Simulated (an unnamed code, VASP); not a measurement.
**SiNi3: VASP beside the unnamed code**

```xyz
4
Lattice="3.5420 0.0000 0.0000 0.0000 3.5420 0.0000 0.0000 0.0000 3.5420" Properties=species:S:1:pos:R:3 pbc="T T T"
Ni    1.7710    1.7710    0.0000
Ni    1.7710    0.0000    1.7710
Ni    0.0000    1.7710    1.7710
Si    0.0000    0.0000    0.0000
```

Alike in both runs: task single point; functional PBEsol; k mesh 6 × 6 × 6; occupations fermi-dirac, width 0.05 eV; collinear spin; fixed moment 0.8 μB.

|  | VASP | unnamed code |
| --- | --- | --- |
| version | VASP 6.6.1 | unnamed code |
| potentials or method | VASP PAW PBE potentials, release 64 (Ni_sv_GW, Si) | unnamed-code PAW |
| plane-wave cutoff (eV) | 690 | 420 |
| valence electrons in the cell | 58 | 58 |

The unnamed code gave:

```
pressure (GPa)           : -13.4
net moment per atom (μB) : 0.20
```

Question: Estimate VASP's values.

Answer: Pressure (GPa): -14.2; net moment per atom (μB): 0.20.

VASP's potentials were made for PBE, not for PBEsol. With one functional, cell and mesh, what is left measures potentials, basis and numerics.

Cost of the runs:

- unnamed code: 3.3 s of wall time on 2 threads of an Intel Xeon Platinum 8375C (Ice Lake), started by `dft run input.yaml --threads 2 --pin off --max-ram 5632MiB --backend cpu --events-out ev --progress --plain --runs-dir out`.

Each time is that of a single run on a shared host, so it is rough. A run may also have computed things that aren't shown. The unnamed code was a development build. These times show the scale of the cost.
